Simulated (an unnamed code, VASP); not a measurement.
**One calculation of AuI3, two programs**

File INCAR:

```
SYSTEM = AuI3
ALGO = Normal
EDIFF = 1E-6
ENCUT = 520
GGA = PE
ISIF = 2
ISMEAR = 0
LASPH = .TRUE.
LCHARG = .FALSE.
LREAL = .FALSE.
LWAVE = .FALSE.
NBANDS = 24
NELM = 100
PREC = Accurate
SIGMA = 0.05
```

File KPOINTS:

```
k-points
0
G
  6 6 6
  0 0 0
```

POSCAR

```
AuI3
1.0
    5.6547593013      0.0000000000      0.0000000000
    0.0000000000      5.6547593013      0.0000000000
    0.0000000000      0.0000000000      5.6547593013
Au I
1 3
Direct
    0.0000000000      0.0000000000      0.0000000000
    0.5000000000      0.0000000000      0.0000000000
    0.0000000000      0.0000000000      0.5000000000
    0.0000000000      0.5000000000      0.0000000000
```

Input for the unnamed code:

```yaml
crystal:
  lattice:
    - [5.6547593013, 0.0, 0.0]
    - [0.0, 5.6547593013, 0.0]
    - [0.0, 0.0, 5.6547593013]
  atoms:
    - { symbol: Au, position: [0.0, 0.0, 0.0] }
    - { symbol: I, position: [0.5, 0.0, 0.0] }
    - { symbol: I, position: [0.0, 0.0, 0.5] }
    - { symbol: I, position: [0.0, 0.5, 0.0] }
basis:
  ecutwfc: 420
  ecutrho_ratio: 4
kpoints:
  mp_grid: { grid: [6, 6, 6] }
hamiltonian:
  xc: pbe
scf:
  occupations: { method: gaussian, width: 0.05 }
output:
  forces: true
  stress: true
  eigenvalues: true
```

Alike in both runs: task single point; functional PBE; k mesh 6 × 6 × 6; occupations gaussian, width 0.05 eV; no spin polarisation.

```csv
,VASP,unnamed code
version,VASP 6.6.1,unnamed code
potentials or method,"VASP PAW PBE potentials, release 64 (Au, I)","scalar-relativistic, plane waves, PAW"
plane-wave cutoff (eV),520,420
valence electrons in the cell,32,70
```

|  | VASP | unnamed code | unnamed code less VASP |
| --- | --- | --- | --- |
| gap on the k mesh at the Fermi level (eV) | none | none | - |
| pressure (GPa) | 0.5 | 0.6 | +0.08 |

A gap of «none» marks a metal or a gap that the smearing closes. With one functional, cell and mesh, what is left measures potentials, basis and numerics. VASP's potentials hold 32 valence electrons a cell and the unnamed code's 70, so a difference there can come from the potentials and not from the codes.

Neither program's run includes spin-orbit coupling.

Cost of the runs:

|  | unnamed code | VASP |
| --- | --- | --- |
| wall time | 3 s | not given |
| run on | 2 threads | 1 core |
| processor | Arm Neoverse V2 | Intel Xeon 6975P-C (Granite Rapids) |
| launch command | `dft run input.yaml --threads 2 --pin off --max-ram 2662MiB --backend cpu --events-out ev --progress --plain --runs-dir out` | `mpirun -np 1 vasp_std > vasp.out` |

Each time is that of a single run on a shared host, so it is rough. A time includes anything else that the run computed. The unnamed code was a development build.
